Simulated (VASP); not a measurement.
W, 7 atoms in the cell. The typed cell holds 7 atoms: a = 5.481 Å, b = 5.481 Å, c = 5.481 Å, α = 109.47°, β = 109.47°, γ = 109.47°. 

* Program: VASP 6.6.1
* Task: single point
* Functional: PBEsol
* Potentials or basis: VASP PAW PBE potentials, release 64 (W_sv)
* Cutoff: 400 eV
* k mesh: 2 × 2 × 2
* Occupations: fermi-dirac, width 0.1 eV
* Spin: no spin polarisation
* Dipole correction: no
* Further INCAR settings: ALGO = Normal; EDIFF = 1e-06; NBANDS = 58

Potentials or basis: VASP PAW PBE potentials, release 64 (W_sv).

The run is started by

```sh
$ cat potpaw_PBE.64/W_sv/POTCAR > POTCAR
$ mpirun -np 1 vasp_std > vasp.out
```

Hardware: 1 thread of Intel Xeon 8481C, with other jobs on the host.

Task: How long does it take, and how much memory?

Result: Wall time 50 s on 1 thread of Intel Xeon 8481C, with other jobs on the host, peak memory 0.2 GiB. Counts: scf iterations 14, k points 6.
